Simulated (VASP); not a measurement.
Wanted: the native input for a VASP 6.6.1 run.

- Task: single point
- Functional: PBE
- Potentials or basis: VASP PAW PBE potentials, release 64 (Sn_d, O)
- Cutoff: 520 eV
- k mesh: 6 × 6 × 8
- Occupations: gaussian, width 0.05 eV
- Spin: no spin polarisation
- Dipole correction: no
- Further INCAR settings: ALGO = Normal; EDIFF = 1e-06; NBANDS = 35

The structure of SnO2 lies in POSCAR:

```
SnO2
1.0
    4.9352961424      0.0000000000      0.0000000000
    0.0000000000      4.9353101105      0.0000000000
    0.0000000000      0.0000000000      3.0983789182
Sn O
2 4
Direct
    0.5000000000      0.5000000000      0.5000000000
    0.0000000000      0.0000000000      0.0000000000
    0.2772793161      0.2773372085      0.0000000000
    0.7772793161      0.2226627915      0.5000000000
    0.2227206839      0.7773372085      0.5000000000
    0.7227206839      0.7226627915      0.0000000000
```

This cell differs from its parent crystal: atoms shifted along a free coordinate, c/a of the conventional cell at fixed volume 0.6278.

One way to write it, as run:

INCAR

```
ALGO = Normal
EDIFF = 1E-6
ENCUT = 520
GGA = PE
ISIF = 2
ISMEAR = 0
LASPH = T
LCHARG = T
LELF = T
LREAL = F
LVHAR = T
LWAVE = F
NBANDS = 35
NELM = 80
PREC = Accurate
SIGMA = 0.05
```

KPOINTS

```
k-points
0
Gamma
  6 6 8
```

Potentials or basis: VASP PAW PBE potentials, release 64 (Sn_d, O).

Run with:

```sh
$ cat potpaw_PBE.64/Sn_d/POTCAR potpaw_PBE.64/O/POTCAR > POTCAR
$ mpirun -np 1 vasp_std > vasp.out
```

Results of the run:

* Pressure: 3.3 GPa
* Largest force: 3.291 eV/Å
* Band gap on the k mesh: 0.12 eV (least direct gap 0.22 eV)

Caveat: the stress differs along the axes, from 1 to 9 GPa; semilocal functionals underestimate gaps, and a narrow one can read as zero; spin-orbit coupling is left out, which moves the levels of the heavy elements; forces of over 1 eV/Å act on the atoms, so gaps and moduli don't describe the material at rest.

Run time: 3 min on 1 thread of Oxide Virtual Turin-like Processor (shared host), peak memory 0.26 GiB.
